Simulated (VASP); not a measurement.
# SbSe2 (Pnnm) in VASP: single point with PBE

Aim: the single point of SbSe2 with PBE.

All numbers are computed with VASP 6.6.1; they aren't measurements. Logs are shortened: lines on timing, memory, paths and dates and some standing lists are left out, and cuts for length are marked.

## Step 1: The cell of the first run

Symmetry: Pnnm, No. 58, orthorhombic system. The conventional cell has a = 6.243 Å, b = 6.433 Å, c = 4.202 Å, α = 90.00°, β = 90.00°, γ = 90.00°. Sb (site symmetry 2/m) has 6 Se at 2.71 to 2.77 Å within 3.6 Å. Within 3.7 Å of Se (site symmetry m) lie 3 Sb at 2.71 to 2.77 Å and 1 Se at 3.60 Å.

## Step 2: Single point, PBE

File INCAR:

```
SYSTEM = SbSe2
PREC = Accurate
ENCUT = 500
EDIFF = 1E-6
ISMEAR = 0
SIGMA = 0.1
LREAL = .FALSE.
LASPH = .TRUE.
NELM = 120
ALGO = Normal
ISIF = 2
LWAVE = .FALSE.
LCHARG = .FALSE.
GGA = PE
NBANDS = 26
GGA_COMPAT = .FALSE.
```

File KPOINTS:

```
Automatic mesh
0
G
  4 4 4
  0 0 0
```

File POSCAR:

```
SbSe2
1.0
    6.2427630920      0.0000000000      0.0000000000
    0.0000000000      6.4328472246      0.0000000000
    0.0000000000      0.0000000000      4.2018597734
Sb Se
2 4
Direct
    0.5000000000      0.5000000000      0.5000000000
    0.0000000000      0.0000000000      0.0000000000
    0.2250000000      0.8250000000      0.5000000000
    0.7250000000      0.6750000000      0.0000000000
    0.7750000000      0.1750000000      0.5000000000
    0.2750000000      0.3250000000      0.0000000000
```

Potentials or basis: VASP PAW PBE potentials, release 64 (Sb, Se).

On the command line:

```bash
cat potpaw_PBE.64/Sb/POTCAR potpaw_PBE.64/Se/POTCAR > POTCAR
mpirun -np 1 vasp_std > vasp.out
```

OUTCAR:

```text
SYSTEM = SbSe2
   PREC = Accurate
   ENCUT = 500
   EDIFF = 1E-6
   ISMEAR = 0
   LREAL = .FALSE.
   LASPH = .TRUE.
   NELM = 120
   ISIF = 2
   GGA = PE

 ion  position               nearest neighbor table
   1  0.500  0.500  0.500-   3 2.71   5 2.71   4 2.77   6 2.77   4 2.77   6 2.77
   2  0.000  0.000  0.000-   4 2.71   6 2.71   5 2.77   3 2.77   3 2.77   5 2.77
   3  0.225  0.825  0.500-   1 2.71   2 2.77   2 2.77
   4  0.725  0.675  0.000-   2 2.71   1 2.77   1 2.77
   5  0.775  0.175  0.500-   1 2.71   2 2.77   2 2.77
   6  0.275  0.325  0.000-   2 2.71   1 2.77   1 2.77

  LATTYP: Found a simple orthorhombic cell.
 ALAT       =     4.2018597734
 B/A-ratio  =     1.4857142857
 C/A-ratio  =     1.5309523810

  Lattice vectors:

 A1 = (   0.0000000000,   0.0000000000,   4.2018597734)
 A2 = (   6.2427630920,   0.0000000000,   0.0000000000)
 A3 = (   0.0000000000,   6.4328472246,   0.0000000000)

Analysis of symmetry for initial positions (statically):
=====================================================================
 Subroutine PRICEL returns:
 Original cell was already a primitive cell.

 Routine SETGRP: Setting up the symmetry group for a
 simple orthorhombic supercell.

 Subroutine GETGRP returns: Found  8 space group operations
 (whereof  4 operations were pure point group operations)
 out of a pool of  8 trial point group operations.

The static configuration has the point symmetry C_2h.
 The point group associated with its full space group is D_2h.

Analysis of symmetry for dynamics (positions and initial velocities):
=====================================================================
 Subroutine PRICEL returns:
 Original cell was already a primitive cell.

 Routine SETGRP: Setting up the symmetry group for a
 simple orthorhombic supercell.

 Subroutine GETGRP returns: Found  8 space group operations
 (whereof  4 operations were pure point group operations)
 out of a pool of  8 trial point group operations.

The dynamic configuration has the point symmetry C_2h.
 The point group associated with its full space group is D_2h.

 Subroutine INISYM returns: Found  8 space group operations
 (whereof  4 operations are pure point group operations),
 and found     1 'primitive' translations

----------------------------------------------------------------------------------------

                                     Primitive cell

  volume of cell :     168.7414
[... 99 lines left out ...]
   EDIFFG = 0.1E-04   stopping-criterion for IOM
   NSW    =      0    number of steps for IOM
   IBRION =     -1    ionic relax: 0-MD 1-quasi-New 2-CG
   NFREE  =      0    steps in history (QN), initial steepest desc. (CG)
   ISIF   =      2    stress and relaxation
   ISYM   =      2    0-nonsym 1-usesym 2-fastsym
   POTIM  = 0.5000    time-step for ionic-motion
   TEBEG  =    0.0;   TEEND  =   0.0 temperature during run
   PSTRESS=    0.0 pullay stress
   NELECT =      34.0000    total number of electrons
   NUPDOWN=      -1.0000    fix difference up-down
   EMIN   =  10.00;   EMAX   =-10.00  energy-range for DOS
   EFERMI =   0.00;   METHOD = LEGACY
   ISMEAR =     0;   SIGMA  =   0.10  broadening in eV -4-tet -1-fermi 0-gaus
   EFERMI_NEDOS =   21; number of points for ismear=-14 and -15
   IALGO  =     38    algorithm
   IMIX   =      4    mixing-type and parameters
     AMIX     =   0.40;   BMIX     =  1.00
     AMIX_MAG =   1.60;   BMIX_MAG =  1.00
  volume/ion in A,a.u.               =      28.12       189.79
  Fermi-wavevector in a.u.,A,eV,Ry     =   0.959755  1.813675 12.532742  0.921131
  Thomas-Fermi vector in A             =   2.088980
   LORBIT       =      0    0 simple, 1 ext, 2 COOP (PROOUT), +10 PAW based schemes
   GGA     = PE    functional components
   LHFCALC =     F    Hartree Fock is set to
   AEXX    =    0.0000 exact exchange contribution
   IVDW    =     0    specifies the selected vdW correction
   LEPSILON=     F    determine dielectric tensor
   LRPA    =     F    only Hartree local field effects (RPA)
 non-spin polarized calculation
 Gauss-broadening in eV      SIGMA  =   0.10
  energy-cutoff  :      500.00
  volume of cell :      168.74
 maximum number of plane-waves:      4308
 NGX is ok and might be reduce to    48

 number of electron      33.9999998 magnetization

 Free energy of the ion-electron system (eV)
  ---------------------------------------------------
  ext. energy  EPLUGINS =         0.00000000
  ---------------------------------------------------
  free energy    TOTEN  =       -22.09122528 eV

  energy without entropy =      -22.05568517  energy(sigma->0) =      -22.07345522

 E-fermi :   3.7305     XC(G=0):  -9.0409

 val. band max:        3.7085899764   @ k =   0.5000   0.5000   0.2500
 cond. band min:       3.7518848514   @ k =   0.0000   0.0000   0.5000
 fundamental gap:      0.0432948750
 Fermi energy:         3.7305288087

 k-point     1 :       0.0000    0.0000    0.0000
  band No.  band energies     occupation
      1     -10.4673      2.00000
      2      -8.6593      2.00000
      3      -8.6259      2.00000
      4      -8.5282      2.00000
      5      -6.1539      2.00000
      6      -2.3229      2.00000
[... 685 lines left out ...]
     25      10.2903      0.00000
     26      10.2903      0.00000

 [... further k-points ...]

------------------------ aborting loop because EDIFF is reached ----------------------------------------

  FORCE on cell =-STRESS in cart. coord.  units (eV):
  Direction    XX          YY          ZZ          XY          YZ          ZX
  --------------------------------------------------------------------------------------
  -------------------------------------------------------------------------------------
  Total        2.5005614      3.3280144      2.2761976      0.0000000      0.0000000      0.0000000
  in kB       23.7425003     31.5990575     21.6121960      0.0000000      0.0000000      0.0000000
  external PRESSURE =      25.6512513 kB  Pullay stress =       0.0000000 kB

 VOLUME and BASIS-vectors are now :
 -----------------------------------------------------------------------------
  energy-cutoff  :      500.00
  volume of cell :      168.74
      direct lattice vectors                 reciprocal lattice vectors
     6.242763092  0.000000000  0.000000000     0.160185480  0.000000000  0.000000000
     0.000000000  6.432847225  0.000000000     0.000000000  0.155452161  0.000000000
     0.000000000  0.000000000  4.201859773     0.000000000  0.000000000  0.237989855

 POSITION                                       TOTAL-FORCE (eV/Angst)
 -----------------------------------------------------------------------------------
      3.12138      3.21642      2.10093         0.000000      0.000000      0.000000
      0.00000      0.00000      0.00000         0.000000      0.000000      0.000000
      1.40462      5.30710      2.10093        -0.179057      0.294982      0.000000
      4.52600      4.34217      0.00000        -0.179057     -0.294982      0.000000
      4.83814      1.12575      2.10093         0.179057     -0.294982      0.000000
      1.71676      2.09068      0.00000         0.179057      0.294982     -0.000000
 -----------------------------------------------------------------------------------
    total drift:                               -0.000000      0.000000      0.000000

  FREE ENERGIE OF THE ION-ELECTRON SYSTEM (eV)
  ---------------------------------------------------
  free  energy   TOTEN  =       -22.0912252785 eV

  energy  without entropy=      -22.0556851701  energy(sigma->0) =      -22.07345522
```

It took 89 s on 1 thread of Intel Xeon 8481C, shared host; peak memory 0.3 GiB.

What came out:

```yaml
Free_energy: -22.0912 eV
Pressure: 2.6 GPa
Largest_force: 0.345 eV/Å
Band_gap_on_the_k_mesh: zero (bands 17 and 18 overlap by 1.46 eV)
```

Forces in eV/Å, atoms in the order of the input:
```
Sb   0.000  0.000  0.000
Sb   0.000  0.000  0.000
Se  -0.179  0.295  0.000
Se  -0.179 -0.295  0.000
Se   0.179 -0.295  0.000
Se   0.179  0.295  0.000
```

Caveat: the k points lie up to 0.37 Å⁻¹ apart, too coarse for converged energies and pressures of a metal; spin-orbit coupling is left out, which moves the levels of the heavy elements.

The gap in the log of VASP goes by the Fermi energy; the results here count the filled bands.